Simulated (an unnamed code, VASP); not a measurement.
## Si2Sn: VASP beside the unnamed code

The input INCAR:

```
PREC = Accurate
ENCUT = 500
EDIFF = 1E-7
ISMEAR = 0
SIGMA = 0.1
LREAL = F
LASPH = T
NELM = 120
ALGO = Normal
ISIF = 3
LWAVE = F
LCHARG = F
GGA = PE
IBRION = 2
NSW = 90
EDIFFG = -0.04
GGA_COMPAT = F
NELMIN = 4
```

File KPOINTS:

```
Automatic mesh
0
Gamma
  6 6 6
```

POSCAR

```
Si2Sn
1.0
    0.0000000000      3.0061132044      3.0061132044
    3.0061132044      0.0000000000      3.0061132044
    3.0061132044      3.0061132044      0.0000000000
Si Sn
2 1
Direct
    0.2500000000      0.2500000000      0.2500000000
    0.7500000000      0.7500000000      0.7500000000
    0.0000000000      0.0000000000      0.0000000000
```

Input for the unnamed code:

```yaml
crystal:
  lattice:
    - [0.0, 3.0061132044, 3.0061132044]
    - [3.0061132044, 0.0, 3.0061132044]
    - [3.0061132044, 3.0061132044, 0.0]
  atoms:
    - { symbol: Si, position: [0.25, 0.25, 0.25] }
    - { symbol: Si, position: [0.75, 0.75, 0.75] }
    - { symbol: Sn, position: [0.0, 0.0, 0.0] }
basis:
  ecutwfc: 420
kpoints:
  mp_grid: { grid: [6, 6, 6] }
hamiltonian:
  xc: pbe
scf:
  occupations: { method: gaussian, width: 0.1 }
  lower_state_search: "off"
output:
  forces: true
  stress: true
  eigenvalues: true
relax:
  adjacent_minimum: "off"
  f_tol: 0.04
  max_steps: 70
  cell: { stress_tol: 0.4 }
```

Alike in both runs: task relaxation of cell and atoms; functional PBE; k mesh 6 × 6 × 6; occupations gaussian, width 0.1 eV; no spin polarisation.

|  | VASP | unnamed code |
| --- | --- | --- |
| version | VASP 6.6.1 | unnamed code |
| potentials or method | VASP PAW PBE potentials, release 64 (Si, Sn_d), cutoff 500 eV | scalar-relativistic, plane waves, PAW |
| valence electrons in the cell | 22 | 22 |

|  | VASP | unnamed code | unnamed code less VASP |
| --- | --- | --- | --- |
| gap on the k mesh at the Fermi level, each at its own relaxed structure (eV) | none | none | - |
| relaxed volume (Å³/atom) | 23.76 | 23.73 | -0.025 |
| relaxed cell length with the largest relative difference (Å) | 4.654 | 4.652 | -0.0016 |

A gap of «none» marks a metal or a gap that the smearing closes.

Noted on VASP's run: the volume moved by over 15 %.

How long it took:

|  | VASP | unnamed code |
| --- | --- | --- |
| wall time | not given | 16 s |
| run on | 1 core | 1 thread |
| processor | AMD EPYC 7R43 (Zen 3) | Intel Xeon Platinum 8259CL (Skylake/Cascade Lake) |
| launch command | `mpirun -np 1 vasp_std > vasp.out` | `dft run input.yaml --threads 1 --pin off --max-ram 2560MiB --backend cpu --events-out ev --progress --plain --runs-dir out` |

Each time is that of a single run on a shared host, so it is rough. The unnamed code's time covers its whole relaxation, of 7 steps. The unnamed code was a development build.
